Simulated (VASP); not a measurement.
Input of a VASP 6.6.1 run:

File INCAR:

```
  PREC = Accurate
  ENCUT = 500
  EDIFF = 1E-7
  ISMEAR = 1
  SIGMA = 0.1
  LREAL = F
  LASPH = T
  NELM = 120
  ALGO = Normal
  ISIF = 3
  LWAVE = F
  LCHARG = F
  IBRION = 2
  NSW = 60
  EDIFFG = -0.02
  GGA_COMPAT = F
  NELMIN = 4
```

Contents of KPOINTS:

```
regular mesh
0
Gamma
  6 6 6
```

The input POSCAR:

```
Sr
1.0
    0.0000000000      3.0423500000      3.0423500000
    3.0423500000      0.0000000000      3.0423500000
    3.0423500000      3.0423500000      0.0000000000
Sr
1
Direct
    0.0000000000      0.0000000000      0.0000000000
```

Potentials or basis: VASP PAW LDA potentials, release 64 (Sr_sv).

Run with:

```bash
$ cat potpaw_LDA.64/Sr_sv/POTCAR > POTCAR
$ mpirun -np 1 vasp_std > vasp.out
```

(1) What does it give for the relaxed cell?

(2) Estimate the relaxed volume.

(3) Predict the space group after relaxing (to 0.1 Å).

## Answers

(1) a = 4.112 Å, b = 4.112 Å, c = 4.112 Å, α = 60.00°, β = 60.00°, γ = 60.00°.

(2) 49.17 Å³/atom.

(3) Fm-3m (No. 225).

Time and hardware: the LDA cell relaxation behind this took 34 s of wall time on one MPI rank of Intel Xeon 8481C. The host was shared with other jobs.
